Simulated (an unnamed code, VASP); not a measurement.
## RuICl: VASP beside the unnamed code

```xyz
3
Lattice="3.6963 0.0000 0.0000 -1.8481 3.2010 0.0000 0.0000 0.0000 30.7023" Properties=species:S:1:pos:R:3 pbc="T T T"
Ru    0.0000    2.1340    8.8634
Cl    1.8481    1.0670   10.6236
I     1.8481    1.0670    7.5130
```

Alike in both runs: task single point; functional PBE; k mesh 12 × 12 × 1; no spin polarisation.

```csv
,VASP,unnamed code
version,VASP 6.6.1,unnamed code
potentials or method,"VASP PAW PBE potentials, release 64 (Ru_pv, Cl, I)","plane waves, PAW"
plane-wave cutoff (eV),520,420
occupations,"gaussian, width 0.01 eV",fixed
valence electrons in the cell,28,40
```

```tsv
	VASP	unnamed code	unnamed code less VASP
gap on the k mesh at the Fermi level (eV)	0.62	0.62	+0.002
rms of the force components (eV/Å)	0.035	0.043	+0.0081
```

Atom by atom the forces differ by 0.012 eV/Å (rms over components). VASP's potentials hold 28 valence electrons a cell and the unnamed code's 40, so a difference there can come from the potentials and not from the codes.

Neither program's run includes spin-orbit coupling.

How long it took:

- unnamed code: 10 s of wall time on 2 threads of an Arm Neoverse V2, started by `dft run input.yaml --threads 2 --pin off --max-ram 2764MiB --backend cpu --events-out ev --progress --plain --runs-dir out`.

Each time is that of a single run on a shared host, so it is rough. A time includes anything else that the run computed. The unnamed code was a development build.
